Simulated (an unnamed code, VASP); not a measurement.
# SnO: VASP beside the unnamed code

File INCAR:

```
SYSTEM = SnO
PREC     = Accurate       ! precision mode
ENCUT    = 520            ! plane-wave cutoff, eV
EDIFF    = 1E-7           ! SCF threshold, eV
ISMEAR   = 0              ! smearing method
SIGMA    = 0.05           ! smearing width, eV
LREAL    = .FALSE.        ! projectors in reciprocal space
LASPH    = .TRUE.         ! aspherical terms in the spheres
NELM     = 80             ! most SCF steps
ALGO     = Normal         ! electronic algorithm
ISIF     = 2              ! what is computed and relaxed
LWAVE    = .FALSE.        ! write WAVECAR
LCHARG   = .TRUE.         ! write CHGCAR
GGA      = PE             ! functional
LELF     = .TRUE.         ! ELF
LVHAR    = .TRUE.       
NBANDS   = 28             ! bands
```

Contents of KPOINTS:

```
regular mesh
0
G
  10 10 8
  0 0 0
```

File POSCAR:

```
SnO
1.0
    3.8671579472      0.0000000000      0.0000000000
    0.0000000000      3.8671579472      0.0000000000
    0.0000000000      0.0000000000      5.0719346970
Sn O
2 2
Direct
   -0.0215403666      0.4784596334      0.2284856918
    0.5215403666      0.0215403666      0.7715143082
    0.0023206920     -0.0023206920      0.0000000000
    0.4976793080      0.5023206920      0.0000000000
```

Input for the unnamed code:

```yaml
crystal:
  lattice:
    - [3.8671579472, 0.0, 0.0]
    - [0.0, 3.8671579472, 0.0]
    - [0.0, 0.0, 5.071934697]
  atoms:
    - { symbol: Sn, position: [-0.0215403666, 0.4784596334, 0.2284856918] }
    - { symbol: Sn, position: [0.5215403666, 0.0215403666, 0.7715143082] }
    - { symbol: O, position: [0.002320692, -0.002320692, 0.0] }
    - { symbol: O, position: [0.497679308, 0.502320692, 0.0] }
basis:
  ecutwfc: 520.0
kpoints:
  mp_grid: { grid: [10, 10, 8] }
hamiltonian:
  xc: pbe
  pseudopotentials: { kind: paw, paw: { folder: soft_1 } }
scf:
  occupations: { method: gaussian, width: 0.05 }
output:
  forces: true
  stress: true
  eigenvalues: true
```

Change from the starting cell: mode 4 frozen in at -0.083 Å and mode 5 at -0.083 Å (largest displacements).

Alike in both runs: task single point; functional PBE; k mesh 10 × 10 × 8; occupations gaussian, width 0.05 eV; no spin polarisation.

|  | VASP | unnamed code |
| --- | --- | --- |
| version | VASP 6.6.1 | unnamed code |
| potentials or method | VASP PAW PBE potentials, release 64 (Sn_d, O) | scalar-relativistic, plane waves, PAW |
| plane-wave cutoff (eV) | 520 | 520 |
| valence electrons in the cell | 40 | 40 |

|  | VASP | unnamed code | unnamed code less VASP |
| --- | --- | --- | --- |
| gap on the k mesh at the Fermi level (eV) | 0.53 | 0.52 | -0.010 |
| least direct gap on the mesh (eV) | 1.89 | 1.92 | +0.032 |
| pressure (GPa) | 0.8 | 0.6 | -0.26 |
| traceless stress, the component that is largest in VASP (GPa) | 1.77 | 1.70 | -0.067 |
| rms of the force components (eV/Å) | 0.256 | 0.239 | -0.0172 |

Atom by atom the forces differ by 0.038 eV/Å (rms over components). With one functional, cell and mesh, what is left measures potentials, basis and numerics.

How long it took:

|  | VASP | unnamed code |
| --- | --- | --- |
| wall time | not given | 32 s |
| run on | 1 core | 1 thread |
| processor | virtual AMD Turin | Intel Xeon Platinum 8259CL (Skylake/Cascade Lake) |
| launch command | `mpirun -np 1 vasp_std > vasp.out` | `dft run input.yaml --threads 1 --pin off --max-ram 2048MiB --backend cpu --events-out ev --progress --plain --runs-dir out` |

Each run was timed once on a shared host, so it is rough. A time includes anything else that the run computed. The unnamed code was a development build. These times show the scale of the cost.
